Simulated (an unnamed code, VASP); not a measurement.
One calculation of Pb, two programs

The input POSCAR:

```
Pb
1.0
    3.0785930676     -1.7733531272      0.0000000000
    3.0785930676      1.7733531272      0.0000000000
   -2.1433008646      0.0000000000      6.1754343928
Pb
2
Direct
    0.9085084100      0.9085084100      0.7262922000
    0.0914915900      0.0914915900      0.2737078000
```

The input INCAR.step1:

```
SYSTEM = Pb
  ALGO = Normal
  EDIFF = 1E-4
  ENCUT = 520
  GGA = PE
  ISMEAR = -1
  LASPH = .TRUE.
  LCHARG = .FALSE.
  LREAL = .FALSE.
  LWAVE = .TRUE.
  NBANDS = 21
  NELM = 80
  PREC = Accurate
  SIGMA = 0.05
```

The input INCAR.step2:

```
SYSTEM = Pb
  ALGO = Normal
  EDIFF = 1E-7
  ENCUT = 520
  ISIF = 2
  ISMEAR = -1
  ISTART = 1
  LASPH = .TRUE.
  LCHARG = .TRUE.
  LELF = .TRUE.
  LMIXTAU = .TRUE.
  LREAL = .FALSE.
  LVHAR = .TRUE.
  LWAVE = .FALSE.
  METAGGA = R2SCAN
  NBANDS = 21
  NELM = 80
  PREC = Accurate
  SIGMA = 0.05
```

File KPOINTS:

```
k-points
0
G
  9 9 5
  0 0 0
```

input.yaml

```yaml
crystal:
  lattice:
    - [3.0785930676, -1.7733531272, 0.0]
    - [3.0785930676, 1.7733531272, 0.0]
    - [-2.1433008646, 0.0, 6.1754343928]
  atoms:
    - { symbol: Pb, position: [0.90850841, 0.90850841, 0.7262922] }
    - { symbol: Pb, position: [0.09149159, 0.09149159, 0.2737078] }
hamiltonian:
  xc: r2scan
  pseudopotentials: { kind: paw }
kpoints:
  mp_grid: { grid: [9, 9, 5] }
scf:
  occupations: { method: fermi_dirac, width: 0.05 }
output:
  forces: true
  stress: true
  eigenvalues: true
```

Alike in both runs: task single point; functional r2SCAN; k mesh 9 × 9 × 5; occupations fermi-dirac, width 0.05 eV; no spin polarisation.

|  | VASP | unnamed code |
| --- | --- | --- |
| version | VASP 6.6.1 | unnamed code |
| potentials or method | VASP PAW PBE potentials, release 64 (Pb_d) | unnamed-code PAW |
| plane-wave cutoff (eV) | 520 | 500 |
| valence electrons in the cell | 28 | 28 |

VASP gave:

| Quantity | Value |
| --- | --- |
| gap on the k mesh at the Fermi level (eV) | none |
| pressure (GPa) | -1.8 |
| traceless stress, the component that is largest in VASP (GPa) | -0.20 |
| rms of the force components (eV/Å) | 0.125 |

Problem. Estimate the unnamed code's values.

Solution. gap on the k mesh at the Fermi level (eV): none; pressure (GPa): -1.8; traceless stress, the component that is largest in VASP (GPa): -0.20; rms of the force components (eV/Å): 0.127.

VASP's potentials were made for PBE, not for r2SCAN. Atom by atom the forces differ by 0.002 eV/Å (rms over components). A gap of «none» marks a metal or a gap that the smearing closes.

Neither program's run includes spin-orbit coupling.

Cost of the runs:

|  | VASP | unnamed code |
| --- | --- | --- |
| wall time | not given | 16 s |
| run on | 1 core | 2 threads |
| processor | Intel Xeon Platinum 8488C (Sapphire Rapids) | Intel Xeon at 2.5 GHz (Skylake/Cascade Lake) |
| launch command | `mpirun -np 1 vasp_std > vasp.out` | `dft run input.yaml --threads 2 --pin off --max-ram 5632MiB --backend cpu --events-out ev --progress --plain --runs-dir out` |

Each run was timed once on a shared host, so it is rough. A run may also have computed things that aren't shown. The unnamed code was a development build.
